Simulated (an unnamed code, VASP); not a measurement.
ZrS2 in VASP and in the unnamed code

```xyz
6
Lattice="3.6492 0.0000 0.0000 -1.8246 3.1603 0.0000 0.0000 0.0000 23.3346" Properties=species:S:1:pos:R:3 pbc="T T T"
Zr    0.0000    0.0000    5.9587
Zr   -1.8246    3.1603   12.3160
S     0.0000    2.1069    7.4173
S     1.8246    1.0534    4.5000
S    -1.8246    5.2672   13.7746
S     0.0000    4.2138   10.8573
```

Alike in both runs: task single point; functional PBE; dispersion D3(BJ); k mesh 9 × 9 × 1; occupations gaussian, width 0.05 eV; no spin polarisation.

```csv
,VASP,unnamed code
version,VASP 6.6.1,unnamed code
potentials or method,"VASP PAW PBE potentials, release 64 (Zr_sv, S)","scalar-relativistic, plane waves, PAW"
plane-wave cutoff (eV),400,420
valence electrons in the cell,48,48
```

The unnamed code gave:

- gap on the k mesh at the Fermi level (eV): 1.08
- least direct gap on the mesh (eV): 1.67
- rms of the force components (eV/Å): 0.029

Problem. Which values does VASP return?

Solution. gap on the k mesh at the Fermi level (eV): 1.08; least direct gap on the mesh (eV): 1.67; rms of the force components (eV/Å): 0.031.

Cost of the runs:

|  | VASP | unnamed code |
| --- | --- | --- |
| wall time | not given | 21 s |
| run on | 1 core | 1 thread |
| processor | Intel Xeon 8259CL | Arm Neoverse N1 |
| launch command | `mpirun -np 1 vasp_std > vasp.out` | `dft run input.yaml --threads 1 --pin off --max-ram 3072MiB --backend cpu --events-out ev --progress --plain --runs-dir out` |

Each run was timed once on a shared host, so it is rough. A run may also have computed things that aren't shown. The unnamed code was a development build.
